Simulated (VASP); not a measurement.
# SnSe (Pm-3m) in VASP: notebook, part 2 of 2

VASP 6.6.1. Earlier steps stand in the parts before.

## (3) Single point, PBEsol

The input, INCAR:

```
  PREC = Accurate
  ENCUT = 500
  EDIFF = 1E-6
  ISMEAR = -1
  SIGMA = 0.1
  LREAL = F
  LASPH = T
  NELM = 120
  ALGO = Normal
  ISIF = 2
  LWAVE = F
  LCHARG = F
  GGA = PS
  NBANDS = 17
  GGA_COMPAT = F
```

The input, KPOINTS:

```
Automatic mesh
0
Gamma
  14 14 14
```

The input, POSCAR:

```
SnSe
1.0
    3.1854751906      0.0000000000      0.0000000000
    0.0000000000      3.1854751906      0.0000000000
    0.0000000000      0.0000000000      3.1854751906
Sn Se
1 1
Direct
    0.5000000000      0.5000000000      0.5000000000
    0.0000000000      0.0000000000      0.0000000000
```

Potentials or basis: VASP PAW PBE potentials, release 64 (Sn_d, Se).

Run with:

```
> cat potpaw_PBE.64/Sn_d/POTCAR potpaw_PBE.64/Se/POTCAR > POTCAR
> mpirun -np 1 vasp_std > vasp.out
```

OUTCAR:

```text
PREC = Accurate
   ENCUT = 500
   EDIFF = 1E-6
   ISMEAR = -1
   LREAL = F
   LASPH = T
   NELM = 120
   ISIF = 2
   GGA = PS

 ion  position               nearest neighbor table
   1  0.500  0.500  0.500-   2 2.76   2 2.76   2 2.76   2 2.76   2 2.76   2 2.76   2 2.76   2 2.76

   2  0.000  0.000  0.000-   1 2.76   1 2.76   1 2.76   1 2.76   1 2.76   1 2.76   1 2.76   1 2.76

  LATTYP: Found a simple cubic cell.
 ALAT       =     3.1854751906

  Lattice vectors:

 A1 = (   3.1854751906,   0.0000000000,   0.0000000000)
 A2 = (   0.0000000000,   3.1854751906,   0.0000000000)
 A3 = (   0.0000000000,   0.0000000000,   3.1854751906)

Analysis of symmetry for initial positions (statically):
=====================================================================
 Subroutine PRICEL returns:
 Original cell was already a primitive cell.

 Routine SETGRP: Setting up the symmetry group for a
 simple cubic supercell.

 Subroutine GETGRP returns: Found 48 space group operations
 (whereof 48 operations were pure point group operations)
 out of a pool of 48 trial point group operations.

[... 159 lines left out ...]

  energy without entropy =       -6.95434488  energy(sigma->0) =       -6.96449113

 E-fermi :  12.5401     XC(G=0): -12.4639

 val. band max:       12.5400813650   @ k =   0.4286   0.0000   0.0000
 cond. band min:      12.5862398967   @ k =   0.5000   0.3571   0.2143
 fundamental gap:      0.0461585317
 Fermi energy:        12.5400997365

 k-point     1 :       0.0000    0.0000    0.0000
  band No.  band energies     occupation
      1      -9.6706      2.00000
      2      -9.6706      2.00000
      3      -9.3773      2.00000
      4      -9.3773      2.00000
      5      -9.3773      2.00000
      6      -5.4631      2.00000
[... 457 lines left out ...]
      4      -9.4250      2.00000
      5      -9.4061      2.00000
      6      -3.2824      2.00000
[... 9 lines left out ...]
     16      23.9302      0.00000
     17      24.5625      0.00000

 [... further k-points ...]

------------------------ aborting loop because EDIFF is reached ----------------------------------------

  FORCE on cell =-STRESS in cart. coord.  units (eV):
  Direction    XX          YY          ZZ          XY          YZ          ZX
  --------------------------------------------------------------------------------------
  -------------------------------------------------------------------------------------
  Total       10.1698849     10.1698849     10.1698849     -0.0000000      0.0000000     -0.0000000
  in kB      504.0851889    504.0851889    504.0851889     -0.0000000      0.0000000     -0.0000000
  external PRESSURE =     504.0851889 kB  Pullay stress =       0.0000000 kB

 VOLUME and BASIS-vectors are now :
 -----------------------------------------------------------------------------
  energy-cutoff  :      500.00
  volume of cell :       32.32
      direct lattice vectors                 reciprocal lattice vectors
     3.185475191  0.000000000  0.000000000     0.313924906  0.000000000  0.000000000
     0.000000000  3.185475191  0.000000000     0.000000000  0.313924906  0.000000000
     0.000000000  0.000000000  3.185475191     0.000000000  0.000000000  0.313924906

 POSITION                                       TOTAL-FORCE (eV/Angst)
 -----------------------------------------------------------------------------------
      1.59274      1.59274      1.59274         0.000000      0.000000      0.000000
      0.00000      0.00000      0.00000         0.000000      0.000000      0.000000
 -----------------------------------------------------------------------------------
    total drift:                                0.000000      0.000000     -0.000000

  FREE ENERGIE OF THE ION-ELECTRON SYSTEM (eV)
  ---------------------------------------------------
  free  energy   TOTEN  =        -6.9746373771 eV

  energy  without entropy=       -6.9543448802  energy(sigma->0) =       -6.96449113
```

OSZICAR:

```text
N       E                     dE             d eps       ncg     rms          rms(c)
DAV:   1     0.122479041516E+03    0.12248E+03   -0.10237E+04  4200   0.177E+03
DAV:   2     0.161346948142E+01   -0.12087E+03   -0.11714E+03  4392   0.360E+02
DAV:   3    -0.694457914633E+01   -0.85580E+01   -0.84152E+01  5222   0.801E+01
DAV:   4    -0.708769249810E+01   -0.14311E+00   -0.14294E+00  4865   0.105E+01
DAV:   5    -0.709031371130E+01   -0.26212E-02   -0.26210E-02  5424   0.145E+00    0.612E+00
DAV:   6    -0.699516470117E+01    0.95149E-01   -0.11711E-01  6014   0.492E+00    0.372E+00
DAV:   7    -0.697663771975E+01    0.18527E-01   -0.48008E-02  6185   0.234E+00    0.815E-01
DAV:   8    -0.697465070357E+01    0.19870E-02   -0.69608E-03  5766   0.105E+00    0.106E-01
DAV:   9    -0.697464307663E+01    0.76269E-05   -0.42776E-04  5415   0.263E-01    0.781E-02
DAV:  10    -0.697463830965E+01    0.47670E-05   -0.22906E-05  5605   0.491E-02    0.195E-02
DAV:  11    -0.697463728495E+01    0.10247E-05   -0.52490E-06  5131   0.343E-02    0.424E-03
DAV:  12    -0.697463737714E+01   -0.92192E-07   -0.38809E-07  2412   0.569E-03
   1 F= -.69746374E+01 E0= -.69644911E+01  d E =-.202925E-01
```

It took 40 s on 1 thread of Intel Xeon Platinum 8259CL at 2.50GHz (Skylake/Cascade Lake), shared host; peak memory 0.18 GiB.

Results:

```
Free energy            : -6.9746 eV
Pressure               : 50.4 GPa
Band gap on the k mesh : zero (bands 10 and 11 overlap by 4.52 eV)
```

Caveat: the cell stands under pressure; the PAW data sets were made with another functional, which shifts forces and pressure a little; spin-orbit coupling is left out, which moves the levels of the heavy elements.

## (4) Relaxation of cell and atoms, PBEsol, target pressure 50.1 GPa, at which the enthalpy is minimised

This run uses another cell than the first one, of 16.23 Å³/atom.

The input, INCAR:

```
PREC     = Accurate       # precision mode
ENCUT    = 500            # plane-wave cutoff, eV
EDIFF    = 1E-7           # SCF threshold, eV
ISMEAR   = -1             # smearing method
SIGMA    = 0.1            # smearing width, eV
LREAL    = F              # projectors in reciprocal space
LASPH    = T              # aspherical terms in the spheres
NELM     = 120            # most SCF steps
ALGO     = Normal         # electronic algorithm
ISIF     = 3              # what is computed and relaxed
LWAVE    = F              # write WAVECAR
LCHARG   = F              # write CHGCAR
GGA      = PS             # functional
IBRION   = 2              # ionic algorithm
NSW      = 80             # ionic steps
EDIFFG   = -0.002         # ionic threshold
PSTRESS  = 501.0        
GGA_COMPAT= F            
NELMIN   = 4
```

KPOINTS is that of step 3.

The input, POSCAR:

```
SnSe
1.0
    3.1901482157      0.0000000000      0.0000000000
    0.0000000000      3.1901482157      0.0000000000
    0.0000000000      0.0000000000      3.1901482157
Sn Se
1 1
Direct
    0.5000000000      0.5000000000      0.5000000000
    0.0000000000      0.0000000000      0.0000000000
```

Potentials or basis: VASP PAW PBE potentials, release 64 (Sn_d, Se).

Run with:

```
> cat potpaw_PBE.64/Sn_d/POTCAR potpaw_PBE.64/Se/POTCAR > POTCAR
> mpirun -np 1 vasp_std > vasp.out
```

OUTCAR:

```text
PREC = Accurate
   ENCUT = 500
   EDIFF = 1E-7
   ISMEAR = -1
   LREAL = F
   LASPH = T
   NELM = 120
   ISIF = 3
   GGA = PS
   IBRION = 2
   NSW = 80
   EDIFFG = -0.002
   PSTRESS = 501.0
   NELMIN = 4

 ion  position               nearest neighbor table
   1  0.500  0.500  0.500-   2 2.76   2 2.76   2 2.76   2 2.76   2 2.76   2 2.76   2 2.76   2 2.76

   2  0.000  0.000  0.000-   1 2.76   1 2.76   1 2.76   1 2.76   1 2.76   1 2.76   1 2.76   1 2.76

  LATTYP: Found a simple cubic cell.
 ALAT       =     3.1901482157

  Lattice vectors:

 A1 = (   3.1901482157,   0.0000000000,   0.0000000000)
 A2 = (   0.0000000000,   3.1901482157,   0.0000000000)
 A3 = (   0.0000000000,   0.0000000000,   3.1901482157)

Analysis of symmetry for initial positions (statically):
=====================================================================
[... 270 lines left out ...]
      3      -9.3976      2.00000
      4      -9.3976      2.00000
      5      -9.3976      2.00000
      6      -5.4703      2.00000
      7       8.0641      2.00000
      8       8.8792      2.00000
      9       8.8792      2.00000
     10       8.8792      2.00000
     11      15.4614      0.00000
     12      15.4614      0.00000
     13      22.0130      0.00000
     14      22.0130      0.00000
[... 377 lines left out ...]
      1      -9.6150      2.00000
      2      -9.5699      2.00000
      3      -9.4752      2.00000
      4      -9.4452      2.00000
      5      -9.4264      2.00000
      6      -3.2936      2.00000
      7       2.4449      2.00000
      8       6.5648      2.00000
      9      10.9277      2.00000
     10      11.6083      1.99977
     11      14.4404      0.00000
     12      17.3346      0.00000
     13      18.2621      0.00000
     14      19.7034      0.00000

 [... further k-points ...]

------------------------ aborting loop because EDIFF is reached ----------------------------------------

  FORCE on cell =-STRESS in cart. coord.  units (eV):
  Direction    XX          YY          ZZ          XY          YZ          ZX
  --------------------------------------------------------------------------------------
  -------------------------------------------------------------------------------------
  Total       10.1226540     10.1226540     10.1226540      0.0000000     -0.0000000     -0.0000000
  in kB      501.0995674    501.0995674    501.0995674      0.0000000     -0.0000000     -0.0000000
  external PRESSURE =       0.0995674 kB  Pullay stress =     501.0000000 kB
[... 21 lines left out ...]
  energy  without entropy=       -6.9673888934  energy(sigma->0) =       -6.97756585

  enthalpy is  TOTEN    =         3.1328998199 eV   P V=       10.1206426188

 reached required accuracy - stopping structural energy minimisation
```

OSZICAR:

```text
N       E                     dE             d eps       ncg     rms          rms(c)
DAV:   1     0.121832903787E+03    0.12183E+03   -0.10658E+04  3444   0.212E+03
[... 24 lines left out ...]
DAV:   1    -0.699944978832E+01   -0.10079E+00   -0.26336E-01  4146   0.108E+01    0.626E-01
DAV:   2    -0.699020198214E+01    0.92478E-02   -0.15472E-02  4158   0.284E+00    0.274E-01
DAV:   3    -0.698782191223E+01    0.23801E-02   -0.66510E-03  4120   0.175E+00    0.384E-02
DAV:   4    -0.698777003477E+01    0.51877E-04   -0.28709E-04  3552   0.214E-01    0.178E-02
DAV:   5    -0.698774529553E+01    0.24739E-04   -0.14363E-05  4896   0.463E-02    0.585E-03
DAV:   6    -0.698774293302E+01    0.23625E-05   -0.21692E-06  4134   0.220E-02    0.247E-03
DAV:   7    -0.698774270882E+01    0.22420E-06   -0.83751E-08  2202   0.407E-03    0.371E-04
DAV:   8    -0.698774279894E+01   -0.90121E-07   -0.33454E-08  1830   0.252E-03
   3 F= 0.31328998E+01 E0= 0.31430768E+01  d E =-.247714E-03
```

Wall time 53 s (1 thread of Intel Xeon Platinum 8259CL at 2.50GHz (Skylake/Cascade Lake), shared host); peak memory 0.18 GiB.

Results:

| Item | Value |
| --- | --- |
| Free energy | -6.9877 eV |
| Relaxed volume | 16.18 Å³/atom |
| Relaxed cell | a = 3.187 Å, b = 3.187 Å, c = 3.187 Å, α = 90.00°, β = 90.00°, γ = 90.00° |
| Space group after relaxing (to 0.1 Å) | Pm-3m (No. 221) |
| Energy change on relaxing (the run minimises the enthalpy) | +15.6 meV/atom |
| Ionic steps | 3 |
| Pressure after relaxing | 50.1 GPa |
| Band gap on the k mesh | zero (bands 10 and 11 overlap by 4.51 eV) |

The path:
```tsv
step	energy change (eV)	largest force (eV/Å)	pressure (GPa)	volume (Å³)
1	0.0000	0.0000	49.30	32.47
2	0.1204	0.0000	52.35	32.09
3	0.0313	0.0000	50.11	32.37
```

Final structure:
```yaml
crystal:
  lattice:
    - [3.18684, 0.00000, 0.00000]
    - [0.00000, 3.18684, 0.00000]
    - [0.00000, 0.00000, 3.18684]
  atoms:
    - { symbol: Sn, position: [0.50000, 0.50000, 0.50000] }
    - { symbol: Se, position: [0.00000, 0.00000, 0.00000] }
```

Caveat: the cell is relaxed towards a set pressure, so the run minimises the enthalpy, not the energy; the PAW data sets were made with another functional, which shifts forces and pressure a little; spin-orbit coupling is left out, which moves the levels of the heavy elements.

The gap in the log of VASP goes by the Fermi energy; the results here count the filled bands.